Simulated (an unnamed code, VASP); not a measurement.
One calculation of ZrAl5N6, two programs

The input INCAR:

```
PREC     = Accurate       # precision mode
ENCUT    = 600            # plane-wave cutoff, eV
EDIFF    = 1E-6           # SCF threshold, eV
ISMEAR   = 0              # smearing method
SIGMA    = 0.1            # smearing width, eV
LREAL    = False          # projectors in reciprocal space
LASPH    = True           # aspherical terms in the spheres
NELM     = 80             # most SCF steps
ALGO     = Normal         # electronic algorithm
ISIF     = 3              # what is computed and relaxed
LWAVE    = False          # write WAVECAR
LCHARG   = False          # write CHGCAR
GGA      = PE             # functional
IBRION   = 2              # ionic algorithm
NSW      = 100            # ionic steps
EDIFFG   = -0.01          # ionic threshold
```

KPOINTS

```
regular mesh
0
Gamma
  12 12 4
```

The input POSCAR:

```
ZrAl5N6
1.0
    2.9370280604      0.0000000000      0.0000000000
   -1.4685140302      2.5435409119      0.0000000000
    0.0000000000      0.0000000000     14.6214243921
Zr Al N
1 5 6
Direct
    0.0000000000      0.0000000000      0.0000000000
    0.6666666667      0.3333333333      0.1790326144
    0.3333333333      0.6666666667      0.3397067713
    0.0000000000      0.0000000000      0.5000000000
    0.6666666667      0.3333333333      0.6602932287
    0.3333333333      0.6666666667      0.8209673856
    0.6666666667      0.3333333333      0.8976857928
    0.3333333333      0.6666666667      0.1023142072
    0.0000000000      0.0000000000      0.2597334487
    0.6666666667      0.3333333333      0.4198814535
    0.3333333333      0.6666666667      0.5801185465
    0.0000000000      0.0000000000      0.7402665513
```

Input for the unnamed code:

```yaml
crystal:
  lattice:
    - [2.9370280604, 0.0, 0.0]
    - [-1.4685140302, 2.5435409119, 0.0]
    - [0.0, 0.0, 14.6214243921]
  atoms:
    - { symbol: Zr, position: [0.0, 0.0, 0.0] }
    - { symbol: Al, position: [0.6666666667, 0.3333333333, 0.1790326144] }
    - { symbol: Al, position: [0.3333333333, 0.6666666667, 0.3397067713] }
    - { symbol: Al, position: [0.0, 0.0, 0.5] }
    - { symbol: Al, position: [0.6666666667, 0.3333333333, 0.6602932287] }
    - { symbol: Al, position: [0.3333333333, 0.6666666667, 0.8209673856] }
    - { symbol: "N", position: [0.6666666667, 0.3333333333, 0.8976857928] }
    - { symbol: "N", position: [0.3333333333, 0.6666666667, 0.1023142072] }
    - { symbol: "N", position: [0.0, 0.0, 0.2597334487] }
    - { symbol: "N", position: [0.6666666667, 0.3333333333, 0.4198814535] }
    - { symbol: "N", position: [0.3333333333, 0.6666666667, 0.5801185465] }
    - { symbol: "N", position: [0.0, 0.0, 0.7402665513] }
basis:
  ecutwfc: 420
kpoints:
  mp_grid: { grid: [12, 12, 4] }
hamiltonian:
  xc: pbe
scf:
  occupations: { method: gaussian, width: 0.1 }
output:
  forces: true
  stress: true
  eigenvalues: true
relax:
  adjacent_minimum: "off"
  f_tol: 0.01
  max_steps: 80
  cell: { stress_tol: 0.05 }
```

Alike in both runs: task relaxation of cell and atoms; functional PBE; k mesh 12 × 12 × 4; occupations gaussian, width 0.1 eV; no spin polarisation.

|  | VASP | unnamed code |
| --- | --- | --- |
| version | VASP 6.6.1 | unnamed code |
| potentials or method | VASP PAW PBE potentials, release 64 (Zr_sv, Al, N) | scalar-relativistic, plane waves, PAW |
| plane-wave cutoff (eV) | 600 | 420 |
| valence electrons in the cell | 57 | 57 |

|  | VASP | unnamed code | unnamed code less VASP |
| --- | --- | --- | --- |
| gap on the k mesh at the Fermi level, each at its own relaxed structure (eV) | none | none | - |
| relaxed volume (Å³/atom) | 9.09 | 9.10 | +0.012 |
| relaxed length of the cell vector where the two differ most in proportion (Å) | 2.935 | 2.937 | +0.0013 |

A gap of «none» marks a metal or a gap that the smearing closes.

Run times:

|  | unnamed code | VASP |
| --- | --- | --- |
| wall time | 169 s | not given |
| run on | 1 thread | 1 core |
| processor | Intel Xeon at 2.5 GHz (Skylake/Cascade Lake) | Intel Xeon Platinum 8375C (Ice Lake) |
| launch command | `dft run input.yaml --threads 1 --pin off --max-ram 2560MiB --backend cpu --events-out ev --progress --plain --runs-dir out` | `mpirun -np 1 vasp_std > vasp.out` |

Each run was timed once on a shared host, so it is rough. The unnamed code's time covers its whole relaxation, of 4 steps. The unnamed code was a development build.
